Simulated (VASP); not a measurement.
Set up this calculation in VASP 6.6.1, as the native input.

- Task: single point
- Functional: HSE06
- Potentials or basis: VASP PAW PBE potentials, release 64 (Pb_d)
- Cutoff: 520 eV
- k mesh: 6 × 6 × 4
- Occupations: fermi-dirac, width 0.05 eV
- Spin: no spin polarisation
- Dipole correction: no
- Grid for exact exchange (PRECFOCK): Normal
- Further INCAR settings: ALGO = Normal; EDIFF = 1e-07; NBANDS = 21
- Share of exact exchange: 0.25
- Screening parameter: 0.2079 1/Å

Pb:

```
Pb
1.0
     3.09820   -1.78465    0.00000
     3.09820    1.78465    0.00000
    -2.15695    0.00000    6.21477
Pb
2
Direct
  0.90851 0.90851 0.72629
  0.09149 0.09149 0.27371
```

The input as run:

POSCAR

```
Pb
1.0
    3.0982024693     -1.7846486746      0.0000000000
    3.0982024693      1.7846486746      0.0000000000
   -2.1569528306      0.0000000000      6.2147694303
Pb
2
Direct
    0.9085084100      0.9085084100      0.7262922000
    0.0914915900      0.0914915900      0.2737078000
```

INCAR.step1

```
SYSTEM = Pb
PREC = Accurate
ENCUT = 520
EDIFF = 1E-5
ISMEAR = -1
SIGMA = 0.05
LREAL = .FALSE.
LASPH = .TRUE.
NELM = 100
ALGO = Normal
ISIF = 2
LWAVE = .TRUE.
LCHARG = .FALSE.
NBANDS = 21
GGA = PE
KPAR = 4
```

INCAR.step2

```
SYSTEM = Pb
PREC = Accurate
ENCUT = 520
EDIFF = 1E-7
ISMEAR = -1
SIGMA = 0.05
LREAL = .FALSE.
LASPH = .TRUE.
NELM = 100
ALGO = Normal
ISIF = 2
LWAVE = .FALSE.
LCHARG = .FALSE.
GGA = PE
LHFCALC = .TRUE.
HFSCREEN = 0.2079
PRECFOCK = Normal
NBANDS = 21
ISTART = 1
KPAR = 4
```

KPOINTS

```
regular mesh
0
G
  6 6 4
  0 0 0
```

Potentials or basis: VASP PAW PBE potentials, release 64 (Pb_d).

Launch:

```bash
$ cat potpaw_PBE.64/Pb_d/POTCAR > POTCAR
$ cp INCAR.step1 INCAR
$ mpirun -np 4 vasp_std > vasp.out
$ cp INCAR.step2 INCAR
$ mpirun -np 4 vasp_std > vasp.out
```

Results of the run:

```json
{
 "Pressure": "-2.1 GPa",
 "Largest force": "0.035 eV/Å",
 "Band gap on the k mesh": "zero (bands 14 and 15 overlap by 7.96 eV)"
}
```

Caveat: the PAW data sets were made with another functional, which shifts forces and pressure a little; spin-orbit coupling is left out, which moves the levels of the heavy elements.

Wall time 52 min on 4 MPI ranks on Intel(R) Xeon(R) 6975P-C (Granite Rapids), with other jobs on the host, peak memory 0.35 GiB a rank.
